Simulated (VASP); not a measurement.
# Mn (Im-3m) in VASP: a series of runs

Mn is run at these levels: PBE; tasks: single point.

All numbers are computed with VASP 6.6.1; they aren't measurements. Logs are shortened: lines on timing, memory, paths and dates and some standing lists are left out, and cuts for length are marked.

### 1 The cell of the first run

The structure is cubic, space group Im-3m (No. 229). The conventional cell has a = 2.838 Å, b = 2.838 Å, c = 2.838 Å, α = 90.00°, β = 90.00°, γ = 90.00°. Within 3.2 Å of Mn (site symmetry m-3m) lie 14 Mn at 2.46 to 2.84 Å.

This isn't the form of Mn at room conditions, which is a 58-atom cubic cell.

### 2 Single point, PBE

The input, INCAR:

```
SYSTEM = Mn
PREC = Accurate ; ENCUT = 520
EDIFF = 1E-6 ; ISMEAR = -1
SIGMA = 0.06122561905347299 ; LREAL = .FALSE.
LASPH = .TRUE. ; NELM = 80
ALGO = Normal ; ISIF = 2
LWAVE = .FALSE. ; LCHARG = .TRUE.
GGA = PE ; LELF = .TRUE.
LVHAR = .TRUE. ; NBANDS = 12
```

The input, KPOINTS:

```
Automatic mesh
0
G
  28 28 28
  0 0 0
```

The input, POSCAR:

```
Mn
1.0
   -1.4192021445      1.4192021445      1.4192021445
    1.4192021445     -1.4192021445      1.4192021445
    1.4192021445      1.4192021445     -1.4192021445
Mn
1
Direct
    0.0000000000      0.0000000000      0.0000000000
```

Potentials or basis: VASP PAW PBE potentials, release 64 (Mn_pv).

Started as:

```sh
$ cat potpaw_PBE.64/Mn_pv/POTCAR > POTCAR
$ mpirun -np 1 vasp_std > vasp.out
```

OUTCAR:

```text
SYSTEM = Mn
   PREC = Accurate
   ENCUT = 520
   EDIFF = 1E-6
   ISMEAR = -1
   LREAL = .FALSE.
   LASPH = .TRUE.
   NELM = 80
   ISIF = 2
   GGA = PE

 ion  position               nearest neighbor table
   1  0.000  0.000  0.000-

  LATTYP: Found a body centered cubic cell.
 ALAT       =     2.8384042890

  Lattice vectors:

 A1 = (  -1.4192021445,   1.4192021445,   1.4192021445)
 A2 = (   1.4192021445,  -1.4192021445,   1.4192021445)
 A3 = (   1.4192021445,   1.4192021445,  -1.4192021445)

Analysis of symmetry for initial positions (statically):
=====================================================================
 Subroutine PRICEL returns:
 Original cell was already a primitive cell.

 Routine SETGRP: Setting up the symmetry group for a
 body centered cubic supercell.

 Subroutine GETGRP returns: Found 48 space group operations
 (whereof 48 operations were pure point group operations)
 out of a pool of 48 trial point group operations.

The static configuration has the point symmetry O_h .

Analysis of symmetry for dynamics (positions and initial velocities):
=====================================================================
 Subroutine PRICEL returns:
 Original cell was already a primitive cell.

 Routine SETGRP: Setting up the symmetry group for a
 body centered cubic supercell.

 Subroutine GETGRP returns: Found 48 space group operations
 (whereof 48 operations were pure point group operations)
 out of a pool of 48 trial point group operations.

The dynamic configuration has the point symmetry O_h .

 Subroutine INISYM returns: Found 48 space group operations
 (whereof 48 operations are pure point group operations),
 and found     1 'primitive' translations

----------------------------------------------------------------------------------------

                                     Primitive cell

  volume of cell :      11.4339

  direct lattice vectors                    reciprocal lattice vectors
    -1.419202145  1.419202145  1.419202145     0.000000000  0.352310629  0.352310629
     1.419202145 -1.419202145  1.419202145     0.352310629  0.000000000  0.352310629
     1.419202145  1.419202145 -1.419202145     0.352310629  0.352310629  0.000000000

  length of vectors
     2.458130220  2.458130220  2.458130220     0.498242469  0.498242469  0.498242469

  position of ions in fractional coordinates (direct lattice)
     0.000000000  0.000000000  0.000000000

  ion indices of the primitive-cell ions
   primitive index   ion index
                 1           1

----------------------------------------------------------------------------------------

 KPOINTS: Automatic mesh

Automatic generation of k-mesh.
 Grid dimensions read from file:
 generate k-points for:   28   28   28

 Generating k-lattice:

  Cartesian coordinates                     Fractional coordinates (reciprocal lattice)
     0.000000000  0.012582522  0.012582522     0.035714286  0.000000000  0.000000000
     0.012582522  0.000000000  0.012582522     0.000000000  0.035714286  0.000000000
     0.012582522  0.012582522  0.000000000     0.000000000  0.000000000  0.035714286

  Length of vectors
     0.017794374  0.017794374  0.017794374

  Shift w.r.t. Gamma in fractional coordinates (k-lattice)
     0.000000000  0.000000000  0.000000000

 Subroutine IBZKPT returns following result:
 ===========================================

 Found    624 irreducible k-points:

 Following reciprocal coordinates:
            Coordinates               Weight
  0.000000  0.000000  0.000000      1.000000
  0.035714  0.000000  0.000000     12.000000
  0.071429  0.000000  0.000000     12.000000
  0.107143  0.000000  0.000000     12.000000
  0.142857  0.000000  0.000000     12.000000
  0.178571  0.000000  0.000000     12.000000
[... 16 lines left out ...]
  0.285714  0.035714 -0.000000     48.000000
  0.321429  0.035714  0.000000     48.000000
 [... further k-points ...]
   k-points           NKPTS =    624   k-points in BZ     NKDIM =    624   number of bands    NBANDS=     12
   number of dos      NEDOS =    301   number of ions     NIONS =      1
   total plane-waves  NPLWV =   5832
   dimension x,y,z NGX =    18 NGY =   18 NGZ =   18
   dimension x,y,z NGXF=    36 NGYF=   36 NGZF=   36
   ions per type =               1
   NGX,Y,Z   is equivalent  to a cutoff of  12.17, 12.17, 12.17 a.u.
   NGXF,Y,Z  is equivalent  to a cutoff of  24.35, 24.35, 24.35 a.u.
 SYSTEM =  Mn
   PREC   = accura    normal or accurate (medium, high low for compatibility)
   ISTART =      0    job   : 0-new  1-cont  2-samecut
   ICHARG =      2    charge: 1-file 2-atom 10-const
   ISPIN  =      1    spin polarized calculation?
   LNONCOLLINEAR =      F non collinear calculations
   LSORBIT =      F    spin-orbit coupling
   LASPH  =      T    aspherical Exc in radial PAW
   ENCUT  =  520.0 eV  38.22 Ry    6.18 a.u.   4.57  4.57  4.57*2*pi/ulx,y,z
   NELM   =     80;   NELMIN=  2; NELMDL= -5     # of ELM steps
   EDIFF  = 0.1E-05   stopping-criterion for ELM
   LREAL  =      F    real-space projection
   EDIFFG = 0.1E-04   stopping-criterion for IOM
   NSW    =      0    number of steps for IOM
   IBRION =     -1    ionic relax: 0-MD 1-quasi-New 2-CG
   NFREE  =      0    steps in history (QN), initial steepest desc. (CG)
   ISIF   =      2    stress and relaxation
   ISYM   =      2    0-nonsym 1-usesym 2-fastsym
   POTIM  = 0.5000    time-step for ionic-motion
   TEBEG  =    0.0;   TEEND  =   0.0 temperature during run
   PSTRESS=    0.0 pullay stress
   NELECT =      13.0000    total number of electrons
   NUPDOWN=      -1.0000    fix difference up-down
   EMIN   =  10.00;   EMAX   =-10.00  energy-range for DOS
   EFERMI =   0.00;   METHOD = LEGACY
   ISMEAR =    -1;   SIGMA  =   0.06  broadening in eV -4-tet -1-fermi 0-gaus
   EFERMI_NEDOS =   21; number of points for ismear=-14 and -15
   IALGO  =     38    algorithm
   IMIX   =      4    mixing-type and parameters
     AMIX     =   0.40;   BMIX     =  1.00
     AMIX_MAG =   1.60;   BMIX_MAG =  1.00
  volume/ion in A,a.u.               =      11.43        77.16
  Fermi-wavevector in a.u.,A,eV,Ry     =   1.708671  3.228919 39.722963  2.919555
  Thomas-Fermi vector in A             =   2.787296
   LORBIT       =      0    0 simple, 1 ext, 2 COOP (PROOUT), +10 PAW based schemes
   GGA     = PE    functional components
   LHFCALC =     F    Hartree Fock is set to
   AEXX    =    0.0000 exact exchange contribution
   IVDW    =     0    specifies the selected vdW correction
   LEPSILON=     F    determine dielectric tensor
   LRPA    =     F    only Hartree local field effects (RPA)
 non-spin polarized calculation
  energy-cutoff  :      520.00
  volume of cell :       11.43
 maximum number of plane-waves:       321
   NGX =  9   NGY =  9   NGZ =  9

 number of electron      13.0000022 magnetization

 Free energy of the ion-electron system (eV)
  ---------------------------------------------------
  ext. energy  EPLUGINS =         0.00000000
  ---------------------------------------------------
  free energy    TOTEN  =        -8.82003445 eV

  energy without entropy =       -8.78995154  energy(sigma->0) =       -8.80499300

 E-fermi :   9.9609     XC(G=0): -13.6534

 val. band max:        9.9579746437   @ k =  -0.2143   0.2857   0.1429
 cond. band min:       9.9636257747   @ k =  -0.2857   0.5000   0.0714
 fundamental gap:      0.0056511311
 Fermi energy:         9.9608958637

 k-point     1 :       0.0000    0.0000    0.0000
  band No.  band energies     occupation
      1     -38.0632      2.00000
      2     -38.0632      2.00000
      3     -38.0632      2.00000
      4       1.6142      2.00000
      5       8.4877      2.00000
      6       8.4878      2.00000
      7       8.4878      2.00000
      8      10.2696      0.01283
      9      10.2696      0.01283
     10      33.1796      0.00000
     11      33.1796      0.00000
     12      33.1796      0.00000

 k-point     2 :       0.0357    0.0000    0.0000
  band No.  band energies     occupation
      1     -38.0713      2.00000
      2     -38.0658      2.00000
      3     -38.0632      2.00000
      4       1.6687      2.00000
      5       8.4693      2.00000
      6       8.4856      2.00000
      7       8.5211      2.00000
      8      10.2491      0.01788
      9      10.2710      0.01256
     10      32.9732      0.00000
     11      33.1492      0.00000
     12      33.1964      0.00000

 k-point     3 :       0.0714    0.0000    0.0000
  band No.  band energies     occupation
      1     -38.0950      2.00000
      2     -38.0733      2.00000
      3     -38.0633      2.00000
      4       1.8307      2.00000
      5       8.4153      2.00000
      6       8.4768      2.00000
      7       8.6200      2.00000
      8      10.1930      0.04413
      9      10.2751      0.01173
     10      32.3903      0.00000
     11      33.0359      0.00000
     12      33.2448      0.00000

 k-point     4 :       0.1071    0.0000    0.0000
  band No.  band energies     occupation
      1     -38.1331      2.00000
      2     -38.0855      2.00000
      3     -38.0634      2.00000
      4       2.0956      2.00000
      5       8.3291      2.00000
      6       8.4555      2.00000
      7       8.7819      2.00000
      8      10.1164      0.14620
      9      10.2828      0.01037
     10      31.5038      0.00000
     11      32.7861      0.00000
     12      33.3191      0.00000

 k-point     5 :       0.1429    0.0000    0.0000
  band No.  band energies     occupation
      1     -38.1834      2.00000
      2     -38.1016      2.00000
      3     -38.0635      2.00000
      4       2.4548      2.00000
      5       8.2164      2.00000
      6       8.4147      2.00000
      7       9.0018      2.00000
      8      10.0409      0.42594
      9      10.2946      0.00856
     10      30.3817      0.00000
     11      32.3585      0.00000
     12      33.4116      0.00000
[... 228 lines left out ...]
      1     -38.3473      2.00000
      2     -38.1531      2.00000
      3     -38.0671      2.00000
      4       3.6910      2.00000
      5       7.8660      2.00000
      6       8.2233      2.00000
      7       9.7935      1.87803
      8       9.9565      1.03602
      9      10.3643      0.00275
     10      26.9537      0.00000
     11      30.5066      0.00000
     12      33.6947      0.00000

 k-point    22 :       0.2500    0.0357    0.0000
  band No.  band energies     occupation
      1     -38.4158      2.00000
      2     -38.1763      2.00000
      3     -38.0673      2.00000
      4       4.2105      2.00000
      5       7.7182      2.00000
      6       8.2073      2.00000
      7       9.9860      0.79813
      8      10.1551      0.08045
      9      10.3960      0.00164
     10      25.4699      0.00000
     11      29.8231      0.00000
     12      33.5305      0.00000

 k-point    23 :       0.2857    0.0357   -0.0000
  band No.  band energies     occupation
      1     -38.4821      2.00000
      2     -38.1988      2.00000
      3     -38.0676      2.00000
      4       4.6750      2.00000
      5       7.5774      2.00000
      6       8.2998      2.00000
      7      10.0449      0.40476
      8      10.4279      0.00097
      9      10.5240      0.00020
     10      23.9920      0.00000
     11      29.1796      0.00000
     12      32.9308      0.00000

 k-point    24 :       0.3214    0.0357    0.0000
  band No.  band energies     occupation
      1     -38.5430      2.00000
      2     -38.2195      2.00000
      3     -38.0678      2.00000
      4       5.0239      2.00000
      5       7.4501      2.00000
      6       8.5540      2.00000
      7      10.1148      0.14972
      8      10.4671      0.00051
      9      10.8827      0.00000
     10      22.5640      0.00000
     11      28.6059      0.00000
     12      32.1744      0.00000

 [... further k-points ...]

------------------------ aborting loop because EDIFF is reached ----------------------------------------

  FORCE on cell =-STRESS in cart. coord.  units (eV):
  Direction    XX          YY          ZZ          XY          YZ          ZX
  --------------------------------------------------------------------------------------
  -------------------------------------------------------------------------------------
  Total       -1.0262515     -1.0262515     -1.0262515     -0.0000000     -0.0000000      0.0000000
  in kB     -143.8042096   -143.8042096   -143.8042096     -0.0000000     -0.0000000      0.0000000
  external PRESSURE =    -143.8042096 kB  Pullay stress =       0.0000000 kB

 VOLUME and BASIS-vectors are now :
 -----------------------------------------------------------------------------
  energy-cutoff  :      520.00
  volume of cell :       11.43
      direct lattice vectors                 reciprocal lattice vectors
    -1.419202145  1.419202145  1.419202145     0.000000000  0.352310629  0.352310629
     1.419202145 -1.419202145  1.419202145     0.352310629  0.000000000  0.352310629
     1.419202145  1.419202145 -1.419202145     0.352310629  0.352310629  0.000000000

 POSITION                                       TOTAL-FORCE (eV/Angst)
 -----------------------------------------------------------------------------------
      0.00000      0.00000      0.00000        -0.000000     -0.000000     -0.000000
 -----------------------------------------------------------------------------------
    total drift:                                0.000000      0.000000      0.000000

  FREE ENERGIE OF THE ION-ELECTRON SYSTEM (eV)
  ---------------------------------------------------
  free  energy   TOTEN  =        -8.8200344509 eV

  energy  without entropy=       -8.7899515393  energy(sigma->0) =       -8.80499300
```

It took 52 s on 1 thread of Intel Xeon 8259CL, shared host; peak memory 0.19 GiB.

Results:

- Free energy: -8.8200 eV
- Pressure: -14.4 GPa
- Band gap on the k mesh: zero (an odd number of electrons rules out a gap without spin polarisation)

Levels at points of the mesh, in eV from the Fermi level:
```tsv
k point	band 3	band 4	band 5	band 6	band 7	band 8	band 9	band 10
(0.00, 0.00, 0.00)	-48.02	-8.35	-1.47	-1.47	-1.47	0.31	0.31	23.22
(0.50, 0.00, 0.00)	-48.03	-4.62	-2.80	0.29	0.57	0.58	1.75	8.62
(0.50, 0.50, 0.50)	-48.46	-4.40	-4.40	1.42	1.42	1.42	10.10	10.10
```

Caveat: the cell stands under tension; the run has no spin polarisation.

### 3 Single point, PBE

This run uses another cell than the first one, of 10.14 Å³/atom.

The input, INCAR:

```
SYSTEM = Mn
  PREC = Accurate
  ENCUT = 520
  EDIFF = 1E-6
  ISMEAR = -1
  SIGMA = 0.06122561905347299
  LREAL = .FALSE.
  LASPH = .TRUE.
  NELM = 80
  ALGO = Normal
  ISIF = 2
  LWAVE = .FALSE.
  LCHARG = .TRUE.
  GGA = PE
  LELF = .TRUE.
  LVHAR = .TRUE.
  NBANDS = 12
```

The input, KPOINTS:

```
Automatic mesh
0
G
  55 55 55
  0 0 0
```

The input, POSCAR:

```
Mn
1.0
   -1.3634888417      1.3634888417      1.3634888417
    1.3634888417     -1.3634888417      1.3634888417
    1.3634888417      1.3634888417     -1.3634888417
Mn
1
Direct
    0.0000000000      0.0000000000      0.0000000000
```

Potentials or basis: VASP PAW PBE potentials, release 64 (Mn_pv).

Started as:

```sh
$ cat potpaw_PBE.64/Mn_pv/POTCAR > POTCAR
$ mpirun -np 1 vasp_std > vasp.out
```

It took 5.3 min on 1 thread of Intel Xeon 8259CL, shared host; peak memory 0.56 GiB.

Results (log left out):

```
Free energy            : -8.8138 eV
Pressure               : 19.5 GPa
Band gap on the k mesh : zero (an odd number of electrons rules out a gap without spin polarisation)
```

Levels at points of the mesh, in eV from the Fermi level:
| k point | band 4 | band 5 | band 6 | band 7 | band 8 | band 9 |
| --- | --- | --- | --- | --- | --- | --- |
| (0.00, 0.00, 0.00) | -8.94 | -1.74 | -1.74 | -1.74 | 0.35 | 0.35 |

Caveat: the cell stands under pressure; the run has no spin polarisation. Spin polarisation is off, so any magnetic state and its effect on volume and gap are missing.

[end of part 1 of 2]
